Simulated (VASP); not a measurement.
# Al3Ga2P5 (P1) in VASP: relaxation of cell and atoms with PBE

Aim: the relaxation of cell and atoms of Al3Ga2P5 with PBE.

All numbers are computed with VASP 6.6.1; they aren't measurements. Logs are shortened: lines on timing, memory, paths and dates and some standing lists are left out, and cuts for length are marked.

### Step 1. The cell of the first run

The typed cell holds 10 atoms: a = 3.842 Å, b = 3.851 Å, c = 14.193 Å, α = 99.57°, β = 100.77°, γ = 89.23°.

### Step 2. Relaxation of cell and atoms, PBE

The input, INCAR:

```
ALGO     = Normal         # electronic algorithm
EDIFF    = 1E-7           # SCF threshold, eV
EDIFFG   = -0.025         # ionic threshold
ENCUT    = 600            # plane-wave cutoff, eV
GGA      = PE             # functional
IBRION   = 2              # ionic algorithm
ISIF     = 3              # what is computed and relaxed
ISMEAR   = 0              # smearing method
LASPH    = T              # aspherical terms in the spheres
LCHARG   = F              # write CHGCAR
LREAL    = F              # projectors in reciprocal space
LWAVE    = F              # write WAVECAR
NELM     = 80             # most SCF steps
NSW      = 80             # ionic steps
PREC     = Accurate       # precision mode
SIGMA    = 0.1            # smearing width, eV
```

The input, KPOINTS:

```
k-points
0
Gamma
  4 4 4
```

The input, POSCAR:

```
Al3Ga2P5
1.0
    0.0249467156     -3.8403263850     -0.0989862892
    3.8500345818     -0.0249467156     -0.0573468644
   -2.1401378426      2.2824254001     13.8438048646
Al Ga P
3 2 5
Direct
    0.1954699842      0.1996580800      0.3974285347
    0.8345630560      0.8004322885      0.5996237871
   -0.0019073178      0.0067370156      0.0010889046
    0.6060917459      0.5878697876      0.2080129937
    0.3930069671      0.4188772515      0.7968650268
    0.1411686484      0.6410584184      0.3005025491
    0.7505061005      0.2324670846      0.4995326113
    0.3589097598      0.8440202179      0.7015420797
    0.9382627198      0.4676022264      0.8979763222
    0.5339283362      0.0512776297      0.0974271908
```

Potentials or basis: VASP PAW PBE potentials, release 64 (Al, Ga_d, P).

The run is started by

```bash
$ cat potpaw_PBE.64/Al/POTCAR potpaw_PBE.64/Ga_d/POTCAR potpaw_PBE.64/P/POTCAR > POTCAR
$ mpirun -np 1 vasp_std > vasp.out
```

OUTCAR:

```text
EDIFF = 1E-7
   EDIFFG = -0.025
   ENCUT = 600
   GGA = PE
   IBRION = 2
   ISIF = 3
   ISMEAR = 0
   LASPH = T
   LREAL = F
   NELM = 80
   NSW = 80
   PREC = Accurate

 ion  position               nearest neighbor table
   1  0.195  0.200  0.397-   7 2.34   6 2.34   6 2.34   7 2.43
   2  0.835  0.800  0.600-   8 2.24   7 2.34   7 2.39   8 2.52
   3  0.998  0.007  0.001-  10 2.24   9 2.32  10 2.43   9 2.46
   4  0.606  0.588  0.208-   6 2.21  10 2.36   6 2.39  10 2.55
   5  0.393  0.419  0.797-   8 2.28   9 2.30   8 2.39   9 2.45
   6  0.141  0.641  0.301-   4 2.21   1 2.34   1 2.34   4 2.39
   7  0.751  0.232  0.500-   1 2.34   2 2.34   2 2.39   1 2.43
   8  0.359  0.844  0.702-   2 2.24   5 2.28   5 2.39   2 2.52
   9  0.938  0.468  0.898-   5 2.30   3 2.32   5 2.45   3 2.46
  10  0.534  0.051  0.097-   3 2.24   4 2.36   3 2.43   4 2.55

  LATTYP: Found a triclinic cell.
 ALAT       =    14.8174278774
 B/A-ratio  =     0.2598657809
 C/A-ratio  =     0.2592678644
 COS(alpha) =     0.0133530478
 COS(beta)  =     0.0872144701
 COS(gamma) =     0.3638662452

  Lattice vectors:

 A1 = (  -5.5848780366,   1.6077944161, -13.6301248466)
 A2 = (  -3.8500345818,   0.0249467156,   0.0573468644)
 A3 = (  -0.0249467156,   3.8403263850,   0.0989862892)

Analysis of symmetry for initial positions (statically):
=====================================================================
 Subroutine PRICEL returns:
 Original cell was already a primitive cell.

 Routine SETGRP: Setting up the symmetry group for a
 triclinic supercell.

 Subroutine GETGRP returns: Found  1 space group operations
 (whereof  1 operations were pure point group operations)
 out of a pool of  2 trial point group operations.

The static configuration has the point symmetry C_1 .

Analysis of symmetry for dynamics (positions and initial velocities):
=====================================================================
 Subroutine PRICEL returns:
 Original cell was already a primitive cell.

 Routine SETGRP: Setting up the symmetry group for a
 triclinic supercell.

 Subroutine GETGRP returns: Found  1 space group operations
 (whereof  1 operations were pure point group operations)
 out of a pool of  2 trial point group operations.

The dynamic configuration has the point symmetry C_1 .

 Subroutine INISYM returns: Found  1 space group operations
 (whereof  1 operations are pure point group operations),
 and found     1 'primitive' translations

----------------------------------------------------------------------------------------

                                     Primitive cell

  volume of cell :     203.3448

  direct lattice vectors                    reciprocal lattice vectors
     0.024946716 -3.840326385 -0.098986289    -0.001054699 -0.261508489  0.042951806
     3.850034582 -0.024946716 -0.057346864     0.260340045  0.000656585  0.040138169
    -2.140137843  2.282425400 13.843804865     0.001070897 -0.001867124  0.072707861

  length of vectors
     3.841682882  3.850542466 14.192976743     0.265014452  0.263416862  0.072739714

  position of ions in fractional coordinates (direct lattice)
     0.195469984  0.199658080  0.397428535
     0.834563056  0.800432288  0.599623787
     0.998092682  0.006737016  0.001088905
     0.606091746  0.587869788  0.208012994
     0.393006967  0.418877251  0.796865027
     0.141168648  0.641058418  0.300502549
     0.750506100  0.232467085  0.499532611
     0.358909760  0.844020218  0.701542080
     0.938262720  0.467602226  0.897976322
     0.533928336  0.051277630  0.097427191

  ion indices of the primitive-cell ions
   primitive index   ion index
                 1           1
                 2           2
                 3           3
                 4           4
                 5           5
                 6           6
                 7           7
                 8           8
                 9           9
                10          10

----------------------------------------------------------------------------------------

 KPOINTS: k-points

Automatic generation of k-mesh.
 Grid dimensions read from file:
 generate k-points for:    4    4    4

 Generating k-lattice:

  Cartesian coordinates                     Fractional coordinates (reciprocal lattice)
    -0.000263675 -0.065377122  0.010737951     0.250000000  0.000000000 -0.000000000
     0.065085011  0.000164146  0.010034542    -0.000000000  0.250000000  0.000000000
     0.000267724 -0.000466781  0.018176965     0.000000000  0.000000000  0.250000000

  Length of vectors
     0.066253613  0.065854215  0.018184929

  Shift w.r.t. Gamma in fractional coordinates (k-lattice)
     0.000000000  0.000000000  0.000000000

 Subroutine IBZKPT returns following result:
 ===========================================

 Found     36 irreducible k-points:

 Following reciprocal coordinates:
            Coordinates               Weight
  0.000000  0.000000  0.000000      1.000000
  0.250000  0.000000  0.000000      2.000000
  0.500000  0.000000  0.000000      1.000000
 -0.000000  0.250000  0.000000      2.000000
  0.250000  0.250000  0.000000      2.000000
  0.500000  0.250000  0.000000      2.000000
[... 16 lines left out ...]
  0.000000 -0.250000  0.250000      2.000000
  0.250000 -0.250000  0.250000      2.000000
 [... further k-points ...]
   k-points           NKPTS =     36   k-points in BZ     NKDIM =     36   number of bands    NBANDS=     36
   number of dos      NEDOS =    301   number of ions     NIONS =     10
   total plane-waves  NPLWV = 122880
   dimension x,y,z NGX =    32 NGY =   32 NGZ =  120
   dimension x,y,z NGXF=    64 NGYF=   64 NGZF=  240
   ions per type =               3   2   5
   NGX,Y,Z   is equivalent  to a cutoff of  13.85, 13.82, 14.06 a.u.
   NGXF,Y,Z  is equivalent  to a cutoff of  27.70, 27.63, 28.11 a.u.
 SYSTEM =  unknown system
   PREC   = accura    normal or accurate (medium, high low for compatibility)
   ISTART =      0    job   : 0-new  1-cont  2-samecut
   ICHARG =      2    charge: 1-file 2-atom 10-const
   ISPIN  =      1    spin polarized calculation?
   LNONCOLLINEAR =      F non collinear calculations
   LSORBIT =      F    spin-orbit coupling
   LASPH  =      T    aspherical Exc in radial PAW
   ENCUT  =  600.0 eV  44.10 Ry    6.64 a.u.   7.67  7.69 28.35*2*pi/ulx,y,z
   NELM   =     80;   NELMIN=  2; NELMDL= -5     # of ELM steps
   EDIFF  = 0.1E-06   stopping-criterion for ELM
   LREAL  =      F    real-space projection
   EDIFFG = -.3E-01   stopping-criterion for IOM
   NSW    =     80    number of steps for IOM
   IBRION =      2    ionic relax: 0-MD 1-quasi-New 2-CG
   NFREE  =      1    steps in history (QN), initial steepest desc. (CG)
   ISIF   =      3    stress and relaxation
   ISYM   =      2    0-nonsym 1-usesym 2-fastsym
   POTIM  = 0.5000    time-step for ionic-motion
   TEBEG  =    0.0;   TEEND  =   0.0 temperature during run
   PSTRESS=    0.0 pullay stress
   NELECT =      60.0000    total number of electrons
   NUPDOWN=      -1.0000    fix difference up-down
   EMIN   =  10.00;   EMAX   =-10.00  energy-range for DOS
   EFERMI =   0.00;   METHOD = LEGACY
   ISMEAR =     0;   SIGMA  =   0.10  broadening in eV -4-tet -1-fermi 0-gaus
   EFERMI_NEDOS =   21; number of points for ismear=-14 and -15
   IALGO  =     38    algorithm
   IMIX   =      4    mixing-type and parameters
     AMIX     =   0.40;   BMIX     =  1.00
     AMIX_MAG =   1.60;   BMIX_MAG =  1.00
  volume/ion in A,a.u.               =      20.33       137.22
  Fermi-wavevector in a.u.,A,eV,Ry     =   1.089886  2.059585 16.161686  1.187850
  Thomas-Fermi vector in A             =   2.226098
   LORBIT       =      0    0 simple, 1 ext, 2 COOP (PROOUT), +10 PAW based schemes
   GGA     = PE    functional components
   LHFCALC =     F    Hartree Fock is set to
   AEXX    =    0.0000 exact exchange contribution
   IVDW    =     0    specifies the selected vdW correction
   LEPSILON=     F    determine dielectric tensor
   LRPA    =     F    only Hartree local field effects (RPA)
 conjugate gradient relaxation of ions
 non-spin polarized calculation
 Gauss-broadening in eV      SIGMA  =   0.10
  energy-cutoff  :      600.00
  volume of cell :      203.34
 maximum number of plane-waves:      6812
 NGX is ok and might be reduce to    32

--------------------------------------- Ionic step        1  -------------------------------------------

 number of electron      59.9999997 magnetization

 Free energy of the ion-electron system (eV)
  ---------------------------------------------------
  ext. energy  EPLUGINS =         0.00000000
  ---------------------------------------------------
  free energy    TOTEN  =       -48.53223445 eV

  energy without entropy =      -48.53223445  energy(sigma->0) =      -48.53223445

------------------------ aborting loop because EDIFF is reached ----------------------------------------

  FORCE on cell =-STRESS in cart. coord.  units (eV):
  Direction    XX          YY          ZZ          XY          YZ          ZX
  --------------------------------------------------------------------------------------
  -------------------------------------------------------------------------------------
  Total        3.4729419      6.5115639      2.8144060      0.4476375     -7.7340273      1.8722160
  in kB       27.3637100     51.3053634     22.1750299      3.5269879    -60.9372940     14.7514059
  external PRESSURE =      33.6147011 kB  Pullay stress =       0.0000000 kB
[... 113 lines left out ...]
  FREE ENERGIE OF THE ION-ELECTRON SYSTEM (eV)
  ---------------------------------------------------
  free  energy   TOTEN  =       -49.0734580072 eV

  energy  without entropy=      -49.0734580072  energy(sigma->0) =      -49.07345801

[... ionic steps 4 to 15 ...]

--------------------------------------- Ionic step       16  -------------------------------------------

 number of electron      60.0000002 magnetization

------------------------ aborting loop because EDIFF is reached ----------------------------------------

  FORCE on cell =-STRESS in cart. coord.  units (eV):
  Direction    XX          YY          ZZ          XY          YZ          ZX
  --------------------------------------------------------------------------------------
  -------------------------------------------------------------------------------------
  Total       -0.0190841      0.0146997      0.0481857     -0.0065646     -0.0048892     -0.0029139
  in kB       -0.1463094      0.1126963      0.3694179     -0.0503275     -0.0374836     -0.0223395
  external PRESSURE =       0.1119349 kB  Pullay stress =       0.0000000 kB
[... 73 lines left out ...]
  energy  without entropy=      -49.1875252830  energy(sigma->0) =      -49.18752528

--------------------------------------- Ionic step       18  -------------------------------------------

 number of electron      60.0000002 magnetization

 Free energy of the ion-electron system (eV)
  ---------------------------------------------------
  ext. energy  EPLUGINS =         0.00000000
  ---------------------------------------------------
  free energy    TOTEN  =       -49.18775359 eV

  energy without entropy =      -49.18775359  energy(sigma->0) =      -49.18775359

 E-fermi :   4.8257     XC(G=0):  -9.3320

 val. band max:        4.3451359844   @ k =   0.0000   0.0000   0.0000
 cond. band min:       5.9502371111   @ k =   0.0000   0.0000   0.0000
 fundamental gap:      1.6051011267
 Fermi energy:         4.8256774014

 k-point     1 :       0.0000    0.0000    0.0000
  band No.  band energies     occupation
      1      -9.9779      2.00000
      2      -9.9748      2.00000
      3      -9.9029      2.00000
      4      -9.9027      2.00000
      5      -9.9009      2.00000
      6      -9.9005      2.00000
[... 925 lines left out ...]
     35       8.4407      0.00000
     36       8.6856      0.00000

 [... further k-points ...]

------------------------ aborting loop because EDIFF is reached ----------------------------------------

  FORCE on cell =-STRESS in cart. coord.  units (eV):
  Direction    XX          YY          ZZ          XY          YZ          ZX
  --------------------------------------------------------------------------------------
  -------------------------------------------------------------------------------------
  Total        0.0114012     -0.0150411     -0.0603951      0.0150680     -0.0041736      0.0062486
  in kB        0.0873807     -0.1152772     -0.4628762      0.1154835     -0.0319867      0.0478904
  external PRESSURE =      -0.1635909 kB  Pullay stress =       0.0000000 kB
[... 25 lines left out ...]
  FREE ENERGIE OF THE ION-ELECTRON SYSTEM (eV)
  ---------------------------------------------------
  free  energy   TOTEN  =       -49.1877535875 eV

  energy  without entropy=      -49.1877535874  energy(sigma->0) =      -49.18775359

 reached required accuracy - stopping structural energy minimisation
```

Wall time 1.6 h (1 thread of Oxide Virtual Turin-like, shared host); peak memory 0.52 GiB.

Results:

| Quantity | Value |
| --- | --- |
| Free energy | -49.1878 eV |
| Relaxed volume | 20.90 Å³/atom |
| Relaxed cell | a = 3.912 Å, b = 3.912 Å, c = 13.939 Å, α = 98.07°, β = 98.08°, γ = 89.98° |
| Space group after relaxing (to 0.1 Å) | I-4m2 (No. 119) |
| Energy gained by relaxing | 65.6 meV/atom |
| Ionic steps | 18 |
| Pressure after relaxing | 0.0 GPa |
| Largest force after relaxing | 0.019 eV/Å |
| Band gap on the k mesh | 1.61 eV |

Forces on the atoms (eV/Å):
```
Al   0.014  0.006  0.008
Al  -0.002  0.005 -0.014
Al   0.005 -0.011  0.008
Ga  -0.003 -0.009  0.011
Ga  -0.007  0.005 -0.006
P    0.010 -0.006  0.003
P    0.003  0.014  0.003
P   -0.003 -0.001 -0.005
P   -0.015  0.006 -0.010
P   -0.001 -0.009  0.003
```

The path:
| step | energy change (eV) | largest force (eV/Å) | pressure (GPa) | volume (Å³) |
| --- | --- | --- | --- | --- |
| 1 | 0.0000 | 2.1063 | 3.36 | 203.34 |
| 2 | -0.4301 | 0.6932 | -2.12 | 215.84 |
| 3 | -0.5412 | 0.6506 | -0.86 | 211.54 |
| 4 | -0.6204 | 0.2401 | -0.12 | 209.31 |
| 5 | -0.6240 | 0.2741 | 0.10 | 208.73 |
| 6 | -0.6377 | 0.1325 | 0.06 | 208.80 |
| 7 | -0.6382 | 0.1590 | 0.06 | 208.81 |
| 8 | -0.6436 | 0.1271 | -0.04 | 209.07 |
| 9 | -0.6443 | 0.1159 | -0.09 | 209.21 |
| 10 | -0.6477 | 0.0830 | 0.01 | 208.95 |
| 11 | -0.6496 | 0.1302 | 0.17 | 208.56 |
| 12 | -0.6520 | 0.0998 | 0.07 | 208.80 |
| 13 | -0.6536 | 0.0897 | -0.08 | 209.21 |
| 14 | -0.6548 | 0.0294 | -0.02 | 209.07 |
| 15 | -0.6549 | 0.0444 | 0.00 | 209.01 |
| 16 | -0.6551 | 0.0261 | 0.01 | 208.98 |
| 17 | -0.6553 | 0.0266 | 0.03 | 208.95 |
| 18 | -0.6555 | 0.0191 | -0.02 | 209.05 |

Final structure:
```cif
data_structure
_symmetry_space_group_name_H-M 'P 1'
_symmetry_Int_Tables_number 1
_cell_length_a 3.9120
_cell_length_b 3.9116
_cell_length_c 13.9386
_cell_angle_alpha 98.069
_cell_angle_beta 98.077
_cell_angle_gamma 89.981
_cell_volume 209.05
loop_
_atom_site_label
_atom_site_type_symbol
_atom_site_fract_x
_atom_site_fract_y
_atom_site_fract_z
_atom_site_occupancy
Al1 Al 0.20159 0.19759 0.39998 1
Al2 Al 0.80125 0.79993 0.60008 1
Al3 Al 0.99786 0.00101 0.99995 1
Ga1 Ga 0.59819 0.59985 0.19981 1
Ga2 Ga 0.40097 0.40155 0.80017 1
P1 P 0.14907 0.64811 0.30049 1
P2 P 0.75182 0.24954 0.50001 1
P3 P 0.35079 0.85091 0.69953 1
P4 P 0.95090 0.45175 0.90075 1
P5 P 0.54754 0.04976 0.09922 1
```

Levels at points of the mesh, in eV from the valence-band top:
| k point | band 28 | band 29 | band 30 | band 31 | band 32 | band 33 |
| --- | --- | --- | --- | --- | --- | --- |
| (0.00, 0.00, 0.00) | -0.02 | -0.02 | 0.00 | 1.61 | 1.82 | 2.19 |
| (0.50, 0.00, 0.00) | -0.93 | -0.87 | -0.83 | 2.04 | 2.82 | 3.01 |
| (0.00, 0.50, 0.00) | -0.93 | -0.87 | -0.83 | 2.03 | 2.82 | 3.01 |
| (0.50, 0.50, 0.00) | -2.52 | -2.24 | -2.23 | 1.66 | 2.05 | 2.34 |
| (0.00, 0.00, 0.50) | -0.42 | -0.33 | -0.33 | 1.63 | 1.99 | 2.00 |
| (0.50, 0.00, 0.50) | -0.93 | -0.87 | -0.83 | 2.03 | 2.82 | 3.00 |
| (0.00, 0.50, 0.50) | -0.93 | -0.87 | -0.83 | 2.04 | 2.82 | 3.00 |
| (0.50, 0.50, 0.50) | -2.52 | -2.23 | -2.23 | 1.66 | 2.06 | 2.34 |
